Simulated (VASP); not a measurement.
# BaO (Fm-3m) in VASP: single point with PBE

Aim: the single point of BaO with PBE.

Program: VASP 6.6.1. These are calculated values, not measurements. Logs are shortened: lines on timing, memory, paths and dates and some standing lists are left out, and cuts for length are marked.

## (1) The cell of the first run

It takes space group Fm-3m (No. 225, cubic). The conventional cell has a = 5.353 Å, b = 5.353 Å, c = 5.353 Å, α = 90.00°, β = 90.00°, γ = 90.00°. Within 3.5 Å of Ba (site symmetry m-3m) lie 6 O at 2.68 Å. O (site symmetry m-3m) has 6 Ba at 2.68 Å within 3.5 Å.

## (2) Single point, PBE (strain -3.5%)

File INCAR:

```
SYSTEM = BaO
PREC = Accurate ; ENCUT = 1340
EDIFF = 1E-6 ; ISMEAR = -1
SIGMA = 0.02 ; LREAL = .FALSE.
LASPH = .TRUE. ; NELM = 120
ALGO = Normal ; ISIF = 2
LWAVE = .FALSE. ; LCHARG = .TRUE.
GGA = PE ; LELF = .TRUE.
LVHAR = .TRUE. ; NBANDS = 15
GGA_COMPAT = .FALSE.
```

File KPOINTS:

```
Automatic mesh
0
G
  8 8 8
  0 0 0
```

File POSCAR:

```
BaO
1.0
    0.0000000000      2.6763106605      2.6763106605
    2.6763106605      0.0000000000      2.6763106605
    2.6763106605      2.6763106605      0.0000000000
Ba O
1 1
Direct
    0.0000000000      0.0000000000      0.0000000000
    0.5000000000      0.5000000000      0.5000000000
```

Potentials or basis: VASP PAW PBE potentials, release 64 (Ba_sv, O_h).

Command:

```sh
$ cat potpaw_PBE.64/Ba_sv/POTCAR potpaw_PBE.64/O_h/POTCAR > POTCAR
$ mpirun -np 1 vasp_std > vasp.out
```

OUTCAR:

```text
SYSTEM = BaO
   PREC = Accurate
   ENCUT = 1340
   EDIFF = 1E-6
   ISMEAR = -1
   LREAL = .FALSE.
   LASPH = .TRUE.
   NELM = 120
   ISIF = 2
   GGA = PE

 ion  position               nearest neighbor table
   1  0.000  0.000  0.000-   2 2.68   2 2.68   2 2.68   2 2.68   2 2.68   2 2.68
   2  0.500  0.500  0.500-   1 2.68   1 2.68   1 2.68   1 2.68   1 2.68   1 2.68

  LATTYP: Found a face centered cubic cell.
 ALAT       =     5.3526213210

  Lattice vectors:

 A1 = (   0.0000000000,   2.6763106605,   2.6763106605)
 A2 = (   2.6763106605,   0.0000000000,   2.6763106605)
 A3 = (   2.6763106605,   2.6763106605,   0.0000000000)

Analysis of symmetry for initial positions (statically):
=====================================================================
 Subroutine PRICEL returns:
 Original cell was already a primitive cell.

 Routine SETGRP: Setting up the symmetry group for a
 face centered cubic supercell.

 Subroutine GETGRP returns: Found 48 space group operations
 (whereof 48 operations were pure point group operations)
 out of a pool of 48 trial point group operations.

The static configuration has the point symmetry O_h .

Analysis of symmetry for dynamics (positions and initial velocities):
=====================================================================
 Subroutine PRICEL returns:
 Original cell was already a primitive cell.

 Routine SETGRP: Setting up the symmetry group for a
 face centered cubic supercell.

 Subroutine GETGRP returns: Found 48 space group operations
 (whereof 48 operations were pure point group operations)
 out of a pool of 48 trial point group operations.

The dynamic configuration has the point symmetry O_h .

 Subroutine INISYM returns: Found 48 space group operations
 (whereof 48 operations are pure point group operations),
 and found     1 'primitive' translations

----------------------------------------------------------------------------------------

                                     Primitive cell

  volume of cell :      38.3389

  direct lattice vectors                    reciprocal lattice vectors
     0.000000000  2.676310660  2.676310660    -0.186824350  0.186824350  0.186824350
     2.676310660  0.000000000  2.676310660     0.186824350 -0.186824350  0.186824350
     2.676310660  2.676310660  0.000000000     0.186824350  0.186824350 -0.186824350

  length of vectors
     3.784874833  3.784874833  3.784874833     0.323589267  0.323589267  0.323589267

  position of ions in fractional coordinates (direct lattice)
     0.000000000  0.000000000  0.000000000
     0.500000000  0.500000000  0.500000000

  ion indices of the primitive-cell ions
   primitive index   ion index
                 1           1
                 2           2

----------------------------------------------------------------------------------------

 KPOINTS: Automatic mesh

Automatic generation of k-mesh.
 Grid dimensions read from file:
 generate k-points for:    8    8    8

 Generating k-lattice:

  Cartesian coordinates                     Fractional coordinates (reciprocal lattice)
    -0.023353044  0.023353044  0.023353044     0.125000000  0.000000000  0.000000000
     0.023353044 -0.023353044  0.023353044     0.000000000  0.125000000  0.000000000
     0.023353044  0.023353044 -0.023353044     0.000000000  0.000000000  0.125000000

  Length of vectors
     0.040448658  0.040448658  0.040448658

  Shift w.r.t. Gamma in fractional coordinates (k-lattice)
     0.000000000  0.000000000  0.000000000

 Subroutine IBZKPT returns following result:
 ===========================================

 Found     29 irreducible k-points:

 Following reciprocal coordinates:
            Coordinates               Weight
  0.000000  0.000000  0.000000      1.000000
  0.125000  0.000000  0.000000      8.000000
  0.250000  0.000000  0.000000      8.000000
  0.375000  0.000000  0.000000      8.000000
  0.500000  0.000000  0.000000      4.000000
  0.125000  0.125000  0.000000      6.000000
[... 16 lines left out ...]
  0.500000  0.250000  0.125000     48.000000
 -0.375000  0.250000  0.125000     24.000000
 [... further k-points ...]
   k-points           NKPTS =     29   k-points in BZ     NKDIM =     29   number of bands    NBANDS=     15
   number of dos      NEDOS =    301   number of ions     NIONS =      2
   total plane-waves  NPLWV = 110592
   dimension x,y,z NGX =    48 NGY =   48 NGZ =   48
   dimension x,y,z NGXF=    96 NGYF=   96 NGZF=   96
   ions per type =               1   1
   NGX,Y,Z   is equivalent  to a cutoff of  21.08, 21.08, 21.08 a.u.
   NGXF,Y,Z  is equivalent  to a cutoff of  42.17, 42.17, 42.17 a.u.
 SYSTEM =  BaO
   PREC   = accura    normal or accurate (medium, high low for compatibility)
   ISTART =      0    job   : 0-new  1-cont  2-samecut
   ICHARG =      2    charge: 1-file 2-atom 10-const
   ISPIN  =      1    spin polarized calculation?
   LNONCOLLINEAR =      F non collinear calculations
   LSORBIT =      F    spin-orbit coupling
   LASPH  =      T    aspherical Exc in radial PAW
   ENCUT  = 1340.0 eV  98.49 Ry    9.92 a.u.  11.30 11.30 11.30*2*pi/ulx,y,z
   NELM   =    120;   NELMIN=  2; NELMDL= -5     # of ELM steps
   EDIFF  = 0.1E-05   stopping-criterion for ELM
   LREAL  =      F    real-space projection
   EDIFFG = 0.1E-04   stopping-criterion for IOM
   NSW    =      0    number of steps for IOM
   IBRION =     -1    ionic relax: 0-MD 1-quasi-New 2-CG
   NFREE  =      0    steps in history (QN), initial steepest desc. (CG)
   ISIF   =      2    stress and relaxation
   ISYM   =      2    0-nonsym 1-usesym 2-fastsym
   POTIM  = 0.5000    time-step for ionic-motion
   TEBEG  =    0.0;   TEEND  =   0.0 temperature during run
   PSTRESS=    0.0 pullay stress
   NELECT =      16.0000    total number of electrons
   NUPDOWN=      -1.0000    fix difference up-down
   EMIN   =  10.00;   EMAX   =-10.00  energy-range for DOS
   EFERMI =   0.00;   METHOD = LEGACY
   ISMEAR =    -1;   SIGMA  =   0.02  broadening in eV -4-tet -1-fermi 0-gaus
   EFERMI_NEDOS =   21; number of points for ismear=-14 and -15
   IALGO  =     38    algorithm
   IMIX   =      4    mixing-type and parameters
     AMIX     =   0.40;   BMIX     =  1.00
     AMIX_MAG =   1.60;   BMIX_MAG =  1.00
  volume/ion in A,a.u.               =      19.17       129.36
  Fermi-wavevector in a.u.,A,eV,Ry     =   1.223400  2.311890 20.363926  1.496706
  Thomas-Fermi vector in A             =   2.358512
   LORBIT       =      0    0 simple, 1 ext, 2 COOP (PROOUT), +10 PAW based schemes
   GGA     = PE    functional components
   LHFCALC =     F    Hartree Fock is set to
   AEXX    =    0.0000 exact exchange contribution
   IVDW    =     0    specifies the selected vdW correction
   LEPSILON=     F    determine dielectric tensor
   LRPA    =     F    only Hartree local field effects (RPA)
 non-spin polarized calculation
  energy-cutoff  :     1340.00
  volume of cell :       38.34
 maximum number of plane-waves:      4314
 NGX is ok and might be reduce to    48

 number of electron      16.0000000 magnetization

 Free energy of the ion-electron system (eV)
  ---------------------------------------------------
  ext. energy  EPLUGINS =         0.00000000
  ---------------------------------------------------
  free energy    TOTEN  =       -11.59409656 eV

  energy without entropy =      -11.59409656  energy(sigma->0) =      -11.59409656

 E-fermi :   3.2898     XC(G=0): -10.1053

 val. band max:        2.8714691173   @ k =   0.5000   0.5000   0.0000
 cond. band min:       4.4311765089   @ k =   0.5000   0.5000   0.0000
 fundamental gap:      1.5597073916
 Fermi energy:         3.2897965555

 k-point     1 :       0.0000    0.0000    0.0000
  band No.  band energies     occupation
      1     -23.1394      2.00000
      2     -12.4810      2.00000
      3      -7.4117      2.00000
      4      -7.4117      2.00000
      5      -7.4117      2.00000
      6       2.2232      2.00000
      7       2.2232      2.00000
      8       2.2232      2.00000
      9       6.8598      0.00000
     10       7.4353      0.00000
     11       7.4353      0.00000
     12       7.4353      0.00000
     13       9.9741      0.00000
     14       9.9741      0.00000
     15      12.8584      0.00000

 k-point     2 :       0.1250    0.0000    0.0000
  band No.  band energies     occupation
      1     -23.0846      2.00000
      2     -12.6322      2.00000
      3      -7.4521      2.00000
      4      -7.4335      2.00000
      5      -7.4335      2.00000
      6       1.8666      2.00000
      7       1.9795      2.00000
      8       1.9795      2.00000
      9       7.2492      0.00000
     10       7.6048      0.00000
     11       7.7615      0.00000
     12       7.7615      0.00000
     13      10.4490      0.00000
     14      10.4490      0.00000
     15      13.9280      0.00000

 k-point     3 :       0.2500    0.0000    0.0000
  band No.  band energies     occupation
      1     -22.9473      2.00000
      2     -12.9985      2.00000
      3      -7.5417      2.00000
      4      -7.4845      2.00000
      5      -7.4845      2.00000
      6       1.1840      2.00000
      7       1.4669      2.00000
      8       1.4669      2.00000
      9       7.2551      0.00000
     10       8.6491      0.00000
     11       8.6491      0.00000
     12       9.2378      0.00000
     13      11.6101      0.00000
     14      11.6101      0.00000
     15      16.2716      0.00000
[... 343 lines left out ...]
 k-point    23 :       0.5000    0.2500    0.1250
  band No.  band energies     occupation
      1     -22.7334      2.00000
      2     -13.2368      2.00000
      3      -8.2313      2.00000
      4      -8.0349      2.00000
      5      -7.5455      2.00000
      6       1.0232      2.00000
      7       1.2975      2.00000
      8       2.0858      2.00000
      9       6.8730      0.00000
     10       9.0932      0.00000
     11      10.5591      0.00000
     12      10.7929      0.00000
     13      12.9737      0.00000
     14      14.6128      0.00000
     15      16.3823      0.00000

 k-point    24 :      -0.3750    0.2500    0.1250
  band No.  band energies     occupation
      1     -22.6844      2.00000
      2     -13.3110      2.00000
      3      -8.2538      2.00000
      4      -8.2361      2.00000
      5      -7.5289      2.00000
      6       0.8742      2.00000
      7       1.6702      2.00000
      8       1.7010      2.00000
      9       7.7307      0.00000
     10       8.3813      0.00000
     11      11.0553      0.00000
     12      11.2999      0.00000
     13      13.6110      0.00000
     14      15.3525      0.00000
     15      15.8308      0.00000

 [... further k-points ...]

------------------------ aborting loop because EDIFF is reached ----------------------------------------

  FORCE on cell =-STRESS in cart. coord.  units (eV):
  Direction    XX          YY          ZZ          XY          YZ          ZX
  --------------------------------------------------------------------------------------
  -------------------------------------------------------------------------------------
  Total        3.3015790      3.3015790      3.3015790     -0.0000000     -0.0000000      0.0000000
  in kB      137.9725536    137.9725536    137.9725536     -0.0000000     -0.0000000      0.0000000
  external PRESSURE =     137.9725536 kB  Pullay stress =       0.0000000 kB

 VOLUME and BASIS-vectors are now :
 -----------------------------------------------------------------------------
  energy-cutoff  :     1340.00
  volume of cell :       38.34
      direct lattice vectors                 reciprocal lattice vectors
     0.000000000  2.676310660  2.676310660    -0.186824350  0.186824350  0.186824350
     2.676310660  0.000000000  2.676310660     0.186824350 -0.186824350  0.186824350
     2.676310660  2.676310660  0.000000000     0.186824350  0.186824350 -0.186824350

 POSITION                                       TOTAL-FORCE (eV/Angst)
 -----------------------------------------------------------------------------------
      0.00000      0.00000      0.00000        -0.000000     -0.000000     -0.000000
      2.67631      2.67631      2.67631         0.000000      0.000000      0.000000
 -----------------------------------------------------------------------------------
    total drift:                               -0.000000     -0.000000     -0.000000

  FREE ENERGIE OF THE ION-ELECTRON SYSTEM (eV)
  ---------------------------------------------------
  free  energy   TOTEN  =       -11.5940965565 eV

  energy  without entropy=      -11.5940965565  energy(sigma->0) =      -11.59409656
```

It took 93 s on 1 thread of Intel Xeon Platinum 8259CL at 2.50GHz (Skylake/Cascade Lake), shared host; peak memory 0.35 GiB.

Results:

| Item | Value |
| --- | --- |
| Free energy | -11.5941 eV |
| Pressure | 13.8 GPa |
| Band gap on the k mesh | 1.56 eV |

Levels at points of the mesh, in eV from the valence-band top:
```tsv
k point	band 5	band 6	band 7	band 8	band 9	band 10	band 11	band 12
(0.00, 0.00, 0.00)	-10.28	-0.65	-0.65	-0.65	3.99	4.56	4.56	4.56
(0.50, 0.00, 0.00)	-10.42	-2.45	-2.01	-2.01	4.99	7.42	7.42	8.72
(0.50, 0.50, 0.00)	-11.07	-0.33	-0.33	0.00	1.56	6.37	9.32	10.03
```

Caveat: the cell differs from its parent crystal (strain -3.5%); the cell stands under pressure; spin-orbit coupling is left out, which moves the levels of the heavy elements. A k mesh can miss the band edges.
